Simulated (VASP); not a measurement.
# BeS (F-43m) in VASP: G0W0 quasiparticle levels with PBE

Aim: the G0W0 quasiparticle levels of BeS with PBE.

Program: VASP 6.6.1. These are calculated values, not measurements. Logs are shortened: lines on timing, memory, paths and dates and some standing lists are left out, and cuts for length are marked.

## Step 1: The cell of the first run

Symmetry: F-43m, No. 216, cubic system. The conventional cell has a = 4.869 Å, b = 4.869 Å, c = 4.869 Å, α = 90.00°, β = 90.00°, γ = 90.00°. Within 2.8 Å of Be (site symmetry -43m) lie 4 S at 2.11 Å. Within 2.8 Å of S (site symmetry -43m) lie 4 Be at 2.11 Å.

## Step 2: G0W0 quasiparticle levels, PBE

The input, POSCAR:

```
BeS
1.0
    0.0000000000      2.4343058979      2.4343058979
    2.4343058979      0.0000000000      2.4343058979
    2.4343058979      2.4343058979      0.0000000000
Be S
1 1
Direct
    0.0000000000      0.0000000000      0.0000000000
    0.7500000000      0.7500000000      0.7500000000
```

The input, INCAR.step1:

```
ALGO = Normal ; EDIFF = 1E-8
ENCUT = 500 ; GGA = PE
ISMEAR = 0 ; LASPH = T
LCHARG = F ; LREAL = F
LWAVE = T ; NELM = 100
PREC = Accurate ; SIGMA = 0.01
```

The input, INCAR.step2:

```
ALGO = Exact ; EDIFF = 1E-8
ENCUT = 500 ; GGA = PE
ISMEAR = 0 ; ISTART = 1
LASPH = T ; LCHARG = F
LOPTICS = T ; LREAL = F
LWAVE = T ; NBANDS = 217
NELM = 1 ; PREC = Accurate
SIGMA = 0.01
```

The input, INCAR.step3:

```
ALGO = EVGW0 ; EDIFF = 1E-8
ENCUT = 500 ; ENCUTGW = 200
GGA = PE ; ISMEAR = 0
ISTART = 1 ; LASPH = T
LCHARG = F ; LREAL = F
LWAVE = F ; NBANDS = 217
NBANDSGW = 12 ; NELMGW = 1
NOMEGA = 96 ; OMEGAMAX = 20
PREC = Accurate ; PRECFOCK = Fast
SIGMA = 0.01
```

The input, KPOINTS:

```
k-points
0
Gamma
  6 6 6
```

Potentials or basis: VASP PAW PBE potentials, release 64 (Be_GW, S_GW).

Command:

```sh
$ cat potpaw_PBE.64/Be_GW/POTCAR potpaw_PBE.64/S_GW/POTCAR > POTCAR
$ cp INCAR.step1 INCAR
$ mpirun -np 1 vasp_std > vasp.out
$ cp INCAR.step2 INCAR
$ mpirun -np 1 vasp_std > vasp.out
$ cp INCAR.step3 INCAR
$ mpirun -np 1 vasp_std > vasp.out
```

OUTCAR:

```text
EDIFF = 1E-8
   ENCUT = 500
   ENCUTGW = 200
   GGA = PE
   ISMEAR = 0
   ISTART = 1
   LASPH = T
   LREAL = F
   NELMGW = 1
   PREC = Accurate
   PRECFOCK = Fast

 ion  position               nearest neighbor table
   1  0.000  0.000  0.000-   2 2.11   2 2.11   2 2.11   2 2.11
   2  0.750  0.750  0.750-   1 2.11   1 2.11   1 2.11   1 2.11

  LATTYP: Found a face centered cubic cell.
 ALAT       =     4.8686117958

  Lattice vectors:

 A1 = (   0.0000000000,   2.4343058979,   2.4343058979)
 A2 = (   2.4343058979,   0.0000000000,   2.4343058979)
 A3 = (   2.4343058979,   2.4343058979,   0.0000000000)

Analysis of symmetry for initial positions (statically):
=====================================================================
 Subroutine PRICEL returns:
 Original cell was already a primitive cell.

 Routine SETGRP: Setting up the symmetry group for a
 face centered cubic supercell.

 Subroutine GETGRP returns: Found 24 space group operations
 (whereof 24 operations were pure point group operations)
 out of a pool of 48 trial point group operations.

The static configuration has the point symmetry T_d .

Analysis of symmetry for dynamics (positions and initial velocities):
=====================================================================
 Subroutine PRICEL returns:
 Original cell was already a primitive cell.

 Routine SETGRP: Setting up the symmetry group for a
 face centered cubic supercell.

 Subroutine GETGRP returns: Found 24 space group operations
 (whereof 24 operations were pure point group operations)
 out of a pool of 48 trial point group operations.

The dynamic configuration has the point symmetry T_d .

 Subroutine INISYM returns: Found 24 space group operations
 (whereof 24 operations are pure point group operations),
 and found     1 'primitive' translations

----------------------------------------------------------------------------------------

[... 80 lines left out ...]
   LASPH  =      T    aspherical Exc in radial PAW
   ENCUT  =  500.0 eV  36.75 Ry    6.06 a.u.   6.28  6.28  6.28*2*pi/ulx,y,z
   NELM   =     60;   NELMIN=  2; NELMDL=  0     # of ELM steps
   EDIFF  = 0.1E-07   stopping-criterion for ELM
   LREAL  =      F    real-space projection
   EDIFFG = 0.1E-06   stopping-criterion for IOM
   NSW    =      0    number of steps for IOM
   IBRION =     -1    ionic relax: 0-MD 1-quasi-New 2-CG
   NFREE  =      0    steps in history (QN), initial steepest desc. (CG)
   ISIF   =      0    stress and relaxation
   ISYM   =      3    0-nonsym 1-usesym 2-fastsym
   POTIM  = 0.5000    time-step for ionic-motion
   TEBEG  =    0.0;   TEEND  =   0.0 temperature during run
   PSTRESS=    0.0 pullay stress
   NELECT =       8.0000    total number of electrons
   NUPDOWN=      -1.0000    fix difference up-down
   EMIN   =  10.00;   EMAX   =-10.00  energy-range for DOS
   EFERMI =   0.00;   METHOD = LEGACY
   ISMEAR =     0;   SIGMA  =   0.01  broadening in eV -4-tet -1-fermi 0-gaus
   EFERMI_NEDOS =   21; number of points for ismear=-14 and -15
   IALGO  =     38    algorithm
   IMIX   =      4    mixing-type and parameters
     AMIX     =   0.40;   BMIX     =  1.00
     AMIX_MAG =   1.60;   BMIX_MAG =  1.00
  volume/ion in A,a.u.               =      14.43        97.35
  Fermi-wavevector in a.u.,A,eV,Ry     =   1.067545  2.017368 15.505922  1.139653
  Thomas-Fermi vector in A             =   2.203165
   LORBIT       =      0    0 simple, 1 ext, 2 COOP (PROOUT), +10 PAW based schemes
   GGA     = PE    functional components
   LHFCALC =     T    Hartree Fock is set to
   PRECFOCK=fast      Normal, Fast or Accurate (Low or Medium for compatibility)
   ENCUT4O =  -1.0   cutoff for four orbital integrals eV
   NKREDX  =     1    reduce k-point grid by
   NKREDY  =     1    reduce k-point grid by
   NKREDZ  =     1    reduce k-point grid by
   AEXX    =    1.0000 exact exchange contribution
   HFSCREEN=    0.0000 screening length (either q_TF or 0.3 A-1)
   HFSCREENC=   0.0000 screening length for correlation (either q_TF or 0.3 A-1)
   ENCUTFOCK=  -1.0 apply spherical cutoff to Coloumb kernel
   IVDW    =     0    specifies the selected vdW correction
   LEPSILON=     F    determine dielectric tensor
   LRPA    =     F    only Hartree local field effects (RPA)
   LRPAFORCE           =     F    calculate RPA forces
   ENCUTGW             = 200.0    cutoff for response function in eV
   ENCUTGWSOFT         = 160.0    soft cutoff for Coulomb kernel in GW response function in eV
   ENCUTLF             =  -1.0    cutoff for local field effects
   NELMGW              =     1    number of iterations in solving QP/BSE equation
   NELMHF              =     1    number of iterations in the inner HF iteration
   NKREDLFX            =     1    NKREDLFY  =   1   NKREDLFZ  =   1
 non-spin polarized calculation
 Gauss-broadening in eV      SIGMA  =   0.01
  energy-cutoff  :      500.00
  volume of cell :       28.85
 maximum number of plane-waves:       754
 NGX is ok and might be reduce to    28
   NGX = 13   NGY = 13   NGZ = 13
 maximum number of plane-waves:       194

 QP shifts <psi_nk| G(iteration)W_0 |psi_nk>: iteration 1
 for sc-GW calculations column KS-energies equals QP-energies in previous step
 and V_xc(KS)=  KS-energies - (<T + V_ion + V_H > + <T+V_H+V_ion>^1  + <V_x>^1)

 k-point   1 :       0.0000    0.0000    0.0000
  band No.  KS-energies  QP-energies   sigma(KS)   V_xc(KS)     V^pw_x(r,r')   Z            occupation Imag(sigma)

      1      -9.9430     -10.9795     -14.2323     -12.7998     -21.3238       0.7236       2.0000       1.4377
      2       3.6778       2.5660     -15.1109     -13.7009     -16.4466       0.7885       2.0000       0.0263
      3       3.6778       2.5660     -15.1109     -13.7009     -16.4466       0.7885       2.0000       0.0263
      4       3.6778       2.5660     -15.1109     -13.7009     -16.4466       0.7885       2.0000       0.0263
      5       9.3305       9.9987      -9.6866     -10.5231      -5.2873       0.7989       0.0000      -0.0529
      6       9.3305       9.9987      -9.6866     -10.5231      -5.2873       0.7989       0.0000      -0.0529
      7       9.3305       9.9987      -9.6866     -10.5231      -5.2873       0.7989       0.0000      -0.0529
      8       9.4634       9.8398      -9.9527     -10.4243      -5.3591       0.7984       0.0000      -0.0565
      9      16.3018      16.9947     -10.5337     -11.4373      -4.9615       0.7668       0.0000      -0.1635
     10      16.3018      16.9947     -10.5337     -11.4373      -4.9615       0.7668       0.0000      -0.1635
     11      18.4759      18.4273      -8.6037      -8.5390      -2.3399       0.7512       0.0000      -0.3938
     12      20.1641      20.2357      -8.5955      -8.6875      -2.2634       0.7776       0.0000      -0.5221
[... 228 lines left out ...]
      1      -7.7927      -8.6481     -15.0903     -13.9095     -21.5603       0.7244       2.0000       0.9869
      2      -0.8714      -2.2337     -13.6399     -11.8066     -16.5502       0.7431       2.0000       0.0715
      3       0.3067      -0.9745     -13.7488     -12.0648     -16.1133       0.7608       2.0000       0.0507
      4       0.5350      -0.6952     -13.4768     -11.8710     -15.6642       0.7661       2.0000       0.0462
      5       8.8194       9.1770      -9.5391      -9.9830      -5.3181       0.8056       0.0000      -0.0526
      6      10.3141      10.8332      -9.7519     -10.4029      -5.2079       0.7973       0.0000      -0.0588
      7      13.6230      14.2112      -9.9910     -10.7652      -4.4008       0.7598       0.0000      -0.1112
      8      14.0464      14.7275     -10.6008     -11.5035      -4.9587       0.7545       0.0000      -0.1115
      9      17.8920      18.6241     -10.8879     -11.8662      -4.4992       0.7483       0.0000      -0.3171
     10      18.0340      18.4844     -10.8807     -11.4925      -4.2236       0.7363       0.0000      -0.3747
     11      20.3550      21.0702     -10.8150     -11.7612      -4.0133       0.7559       0.0000      -0.5210
     12      21.8735      22.2114     -10.4156     -10.8458      -3.6642       0.7857       0.0000      -0.7765
```

OUTCAR.step1:

```text
EDIFF = 1E-8
   ENCUT = 500
   GGA = PE
   ISMEAR = 0
   LASPH = T
[... 386 lines left out ...]
 -----------------------------------------------------------------------------------
      0.00000      0.00000      0.00000         0.000000      0.000000      0.000000
      3.65146      3.65146      3.65146        -0.000000     -0.000000     -0.000000
 -----------------------------------------------------------------------------------
    total drift:                               -0.000000     -0.000000     -0.000000

  FREE ENERGIE OF THE ION-ELECTRON SYSTEM (eV)
  ---------------------------------------------------
  free  energy   TOTEN  =        -9.9534780777 eV

  energy  without entropy=       -9.9534780777  energy(sigma->0) =       -9.95347808
```

OUTCAR.step2:

```text
EDIFF = 1E-8
   ENCUT = 500
   GGA = PE
   ISMEAR = 0
[... 849 lines left out ...]
  --------------------------------------------------------------------------------------------------------------
     0.00000     5.85470     5.85470     5.85470     0.00000     0.00000    -0.00000
     2.71057     6.64790     6.64790     6.64790     0.00000     0.00000    -0.00000
     5.42114    15.01283    15.01283    15.01283     0.00000     0.00000    -0.00000
     8.13171     0.76002     0.76002     0.76002    -0.00000    -0.00000     0.00000
    10.84228    -2.94321    -2.94321    -2.94321     0.00000     0.00000     0.00000
    13.55285    -1.17251    -1.17251    -1.17251    -0.00000    -0.00000     0.00000
[... 92 lines left out ...]
   265.63584     0.99457     0.99457     0.99457    -0.00000    -0.00000     0.00000
   268.34641     0.99468     0.99468     0.99468    -0.00000    -0.00000     0.00000
```

Run time: 7.3 min. Hardware: 1 thread of Intel Xeon 6975P-C (Granite Rapids), shared host; peak memory 0.96 GiB.

What came out:

- Quasiparticle gap: 4.53 eV
- Least direct quasiparticle gap: 7.27 eV
- Band gap of the starting levels on the mesh: 3.13 eV
- Least direct gap of the starting levels on the mesh: 5.65 eV

Caveat: the k points lie up to 0.37 Å⁻¹ apart; bands, screening cutoff and mesh are small and nothing is extrapolated, so the quasiparticle values aren't converged.
